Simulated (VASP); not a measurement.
**YFeS2: single point with PBEsol**

Crystal: YFeS2.

```xyz
8
Lattice="0.0000 0.0000 5.0061 6.4514 0.0000 0.0000 3.2257 5.3632 -2.5030" Properties=species:S:1:pos:R:3 pbc="T T T"
S     1.3479    1.1296    3.7807
S     8.3293    4.2335    1.2777
S     4.5736    4.2335   -1.2777
S     5.1036    1.1296    1.2253
Y     6.4514    2.9998    0.0000
Y     3.2257    2.3634    2.5030
Fe    0.0000    0.0000    0.0000
Fe    0.0000    0.0000    2.5030
```

```yaml
Program: VASP 6.6.1
Task: single point
Functional: PBEsol
Potentials_or_basis: VASP PAW PBE potentials, release 64 (S, Y_sv, Fe)
Cutoff: 520 eV
k_mesh: 4 × 4 × 4
Occupations: fermi-dirac, width 0.012 eV
Spin: no spin polarisation
```

```yaml
Pressure: 0.3 GPa
Largest_force: 0.082 eV/Å
Band_gap_on_the_k_mesh: zero (band 31 reaches 4.57 eV, above the bottom of band 32 at 4.08 eV)
```

Forces on the atoms (eV/Å):
```
S    0.064  0.053 -0.003
S   -0.064 -0.053 -0.003
S    0.064 -0.053  0.003
S   -0.064  0.053  0.003
Y    0.000 -0.013  0.000
Y    0.000  0.013  0.000
Fe   0.000  0.000  0.000
Fe   0.000  0.000  0.000
```

Stress tensor (GPa, compression positive):
```
0.29 0.00 0.00
0.00 0.17 0.00
0.00 0.00 0.28
```

Levels at points of the mesh, in eV from the Fermi level:
| k point | band 28 | band 29 | band 30 | band 31 | band 32 | band 33 | band 34 | band 35 |
| --- | --- | --- | --- | --- | --- | --- | --- | --- |
| (0.00, 0.00, 0.00) | -0.76 | -0.60 | -0.47 | -0.32 | -0.23 | 0.59 | 0.69 | 1.15 |
| (0.50, 0.00, 0.00) | -0.94 | -0.80 | -0.40 | 0.12 | 0.30 | 0.42 | 0.51 | 1.78 |
| (0.00, 0.50, 0.00) | -0.88 | -0.48 | -0.31 | -0.25 | -0.17 | 0.23 | 0.77 | 1.31 |
| (0.50, 0.50, 0.00) | -1.06 | -0.67 | -0.37 | 0.17 | 0.47 | 0.60 | 0.63 | 2.21 |
| (0.00, 0.00, 0.50) | -0.63 | -0.62 | -0.62 | -0.14 | 0.00 | 0.27 | 0.90 | 1.69 |

It took 4.8 min on 1 thread of Intel(R) Xeon(R) Platinum 8488C (Sapphire Rapids), on a shared host, peak memory 0.37 GiB.

Caveat: the PAW data sets were made with another functional, which shifts forces and pressure a little; the run has no spin polarisation. Spin polarisation is off, so any magnetic state and its effect on volume and gap are missing.
